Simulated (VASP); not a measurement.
# HfO2: single point with PBE+U

The system is HfO2.

```
CELL_PARAMETERS angstrom
3.61771 0.00000 0.00000
0.00000 3.61771 0.00000
0.00000 0.00000 5.25727
ATOMIC_POSITIONS crystal
Hf 0.00000 0.00000 0.00000
Hf 0.50000 0.50000 0.50000
O 0.00000 0.50000 0.19763
O 0.50000 0.00000 0.30237
O 0.50000 0.00000 0.80237
O 0.00000 0.50000 0.69763
```

```
Program                : VASP 6.6.1
Task                   : single point
Functional             : PBE
Potentials or basis    : VASP PAW PBE potentials, release 64 (Hf_pv, O)
Cutoff                 : 520 eV
k mesh                 : 8 × 8 × 5
Occupations            : fermi-dirac, width 0.05 eV
Spin                   : no spin polarisation
Hubbard terms          : Hf d U = 2.0 eV
Dipole correction      : no
Further INCAR settings : ALGO = Normal; EDIFF = 1e-06; NBANDS = 31
```

| Item | Value |
| --- | --- |
| Pressure | -0.4 GPa |
| Largest force | 0.101 eV/Å |
| Band gap on the k mesh | 4.78 eV (least direct gap 4.85 eV) |

Forces in eV/Å, atoms in the order of the input:
```
Hf   0.000  0.000  0.000
Hf   0.000  0.000  0.000
O    0.000  0.000  0.101
O    0.000  0.000 -0.101
O    0.000  0.000 -0.101
O    0.000  0.000  0.101
```

Stress tensor (GPa, compression positive):
```
-0.17  0.00  0.00
 0.00 -0.17  0.00
 0.00  0.00 -0.85
```

Levels at points of the mesh, in eV from the valence-band top:
```tsv
k point	band 19	band 20	band 21	band 22	band 23	band 24	band 25	band 26
(0.00, 0.00, 0.00)	-0.57	-0.13	-0.07	-0.07	4.78	5.01	5.80	6.29
(0.50, 0.00, 0.00)	-1.39	-1.39	-0.14	-0.14	5.29	5.29	6.26	6.26
(0.50, 0.50, 0.00)	-0.70	-0.70	-0.51	-0.51	5.77	5.77	6.33	6.33
```

Eigenvalues of the final occupation matrices:
| site | spin | trace | eigenvalues |
| --- | --- | --- | --- |
| site 1 d | 1 | 0.68 | 0.07 0.07 0.17 0.17 0.19 |
| site 1 d | 2 | 0.68 | 0.07 0.07 0.17 0.17 0.19 |
| site 2 d | 1 | 0.68 | 0.07 0.07 0.17 0.17 0.19 |
| site 2 d | 2 | 0.68 | 0.07 0.07 0.17 0.17 0.19 |

It took 36 s on 1 thread of AMD EPYC 9R45 96-Core Processor (Zen 5) (shared host), peak memory 0.2 GiB.

Caveat: spin-orbit coupling is left out, which moves the levels of the heavy elements. A k mesh can miss the band edges.
